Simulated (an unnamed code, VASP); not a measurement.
**Tl2F in VASP and in the unnamed code**

```
CELL_PARAMETERS angstrom
6.68899 0.00000 0.00000
0.00000 6.68899 0.00000
0.00000 0.00000 5.91466
ATOMIC_POSITIONS crystal
Tl 0.26108 0.26108 0.00000
Tl 0.26108 0.73892 0.00000
Tl 0.73892 0.26108 0.00000
Tl 0.73892 0.73892 0.00000
F 0.50000 0.50000 0.22321
F 0.50000 0.50000 0.77679
```

Alike in both runs: task single point; functional PBE; k mesh 6 × 6 × 6; occupations gaussian, width 0.1 eV; no spin polarisation.

|  | VASP | unnamed code |
| --- | --- | --- |
| version | VASP 6.6.1 | unnamed code |
| potentials or method | VASP PAW PBE potentials, release 64 (Tl_d, F) | scalar-relativistic, plane waves, PAW |
| plane-wave cutoff (eV) | 520 | 420 |
| valence electrons in the cell | 66 | 66 |

The unnamed code gave:

| Item | Value |
| --- | --- |
| gap on the k mesh at the Fermi level (eV) | none |
| pressure (GPa) | 0.0 |
| rms of the force components (eV/Å) | 0.002 |

Which values does VASP return?

gap on the k mesh at the Fermi level (eV): none; pressure (GPa): 0.0; rms of the force components (eV/Å): 0.004.

Atom by atom the forces differ by 0.005 eV/Å (rms over components). A gap of «none» marks a metal or a gap that the smearing closes.

Spin-orbit coupling is off throughout.

Time and hardware:

|  | VASP | unnamed code |
| --- | --- | --- |
| wall time | not given | 29 s |
| run on | 1 core | 1 thread |
| processor | Intel Xeon 6975P-C (Granite Rapids) | Arm Neoverse V1 |
| launch command | `mpirun -np 1 vasp_std > vasp.out` | `dft run input.yaml --threads 1 --pin off --max-ram 2560MiB --backend cpu --events-out ev --progress --plain --runs-dir out` |

Each time is that of a single run on a host shared with other jobs, which can slow it. A time includes anything else that the run computed. The unnamed code was a development build.
